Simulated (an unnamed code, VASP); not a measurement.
# AlN in VASP and in the unnamed code

Contents of INCAR:

```
ALGO     = Normal         # electronic algorithm
EDIFF    = 1E-6           # SCF threshold, eV
ENCUT    = 600            # plane-wave cutoff, eV
GGA      = PS             # functional
GGA_COMPAT= F            
ISIF     = 2              # what is computed and relaxed
ISMEAR   = -1             # smearing method
LASPH    = T              # aspherical terms in the spheres
LCHARG   = T              # write CHGCAR
LELF     = T              # ELF
LREAL    = F              # projectors in reciprocal space
LVHAR    = T            
LWAVE    = F              # write WAVECAR
NBANDS   = 11             # bands
NELM     = 120            # most SCF steps
PREC     = Accurate       # precision mode
SIGMA    = 0.02           # smearing width, eV
```

File KPOINTS:

```
k-points
0
Gamma
  8 8 8
```

File POSCAR:

```
AlN
1.0
   -0.0328166667      1.9525916667      1.9525916667
    1.9525916667     -0.0328166667      1.9525916667
    1.9525916667      1.9525916667     -0.0328166667
Al N
1 1
Direct
    0.0000000000      0.0000000000      0.0000000000
    0.5000000000      0.5000000000      0.5000000000
```

Input for the unnamed code:

```yaml
crystal:
  lattice:
    - [-0.032816666666666675, 1.9525916666666667, 1.9525916666666667]
    - [1.9525916666666667, -0.032816666666666675, 1.9525916666666667]
    - [1.9525916666666667, 1.9525916666666667, -0.032816666666666675]
  atoms:
    - { symbol: Al, position: [0.0, 0.0, 0.0] }
    - { symbol: "N", position: [0.5, 0.5, 0.5] }
basis:
  ecutwfc: 520.0
kpoints:
  mp_grid:
    grid: [8, 8, 8]
hamiltonian:
  xc: pbesol
  pseudopotentials:
    kind: paw
scf:
  occupations:
    method: fermi_dirac
    width: 0.02
output:
  stress: true
```

Alike in both runs: task single point; functional PBEsol; k mesh 8 × 8 × 8; occupations fermi-dirac, width 0.02 eV; no spin polarisation.

```csv
,VASP,unnamed code
version,VASP 6.6.1,unnamed code
potentials or method,"VASP PAW PBE potentials, release 64 (Al, N), cutoff 600 eV","plane waves, PAW"
valence electrons in the cell,8,8
```

|  | VASP | unnamed code | unnamed code less VASP |
| --- | --- | --- | --- |
| pressure (GPa) | 24.8 | 24.9 | +0.18 |
| traceless stress, the component that is largest in VASP (GPa) | 5.66 | 5.65 | -0.009 |

VASP's potentials were made for PBE, not for PBEsol. With one functional, cell and mesh, what is left measures potentials, basis and numerics.
